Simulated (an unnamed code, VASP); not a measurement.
**SiC: VASP beside the unnamed code**

```
CELL_PARAMETERS angstrom
4.40679 0.01033 0.01670
-0.01033 -4.38362 -0.02853
-0.01670 -0.02853 -4.38034
ATOMIC_POSITIONS crystal
Si 0.00576 0.99204 0.99770
Si 0.52134 0.48864 0.99699
Si 0.50524 0.00368 0.49731
Si 0.00103 0.48485 0.52961
C 0.75375 0.78036 0.74860
C 0.22822 0.25666 0.75912
C 0.24731 0.75605 0.25660
C 0.73736 0.23773 0.21407
```

Change from the starting cell: all atoms moved at random (sigma 0.06 Å a component), cell strained at random (sigma 0.01).

Alike in both runs: task single point; functional PBE; k mesh 6 × 6 × 6; occupations gaussian, width 0.05 eV; no spin polarisation.

```csv
,VASP,unnamed code
version,VASP 6.6.1,unnamed code
potentials or method,"VASP PAW PBE potentials, release 64 (Si, C)","scalar-relativistic, plane waves, PAW"
plane-wave cutoff (eV),600,420
valence electrons in the cell,32,32
```

|  | VASP | unnamed code | unnamed code less VASP |
| --- | --- | --- | --- |
| gap on the k mesh at the Fermi level (eV) | 0.49 | 0.49 | +0.002 |
| least direct gap on the mesh (eV) | 0.49 | 0.49 | +0.002 |
| pressure (GPa) | 2.9 | 3.1 | +0.20 |
| traceless stress, the component that is largest in VASP (GPa) | -7.75 | -7.75 | -0.001 |
| rms of the force components (eV/Å) | 2.056 | 2.058 | +0.0011 |

Atom by atom the forces differ by 0.003 eV/Å (rms over components).

How long it took:

- unnamed code: 21 s of wall time on 2 threads of an Intel Xeon at 2.5 GHz (Skylake/Cascade Lake), started by `dft run input.yaml --threads 2 --pin off --max-ram 5120MiB --backend cpu --events-out ev --progress --plain --runs-dir out`.

Each time is that of a single run on a shared host, so it is rough. A run may also have computed things that aren't shown. The unnamed code was a development build.
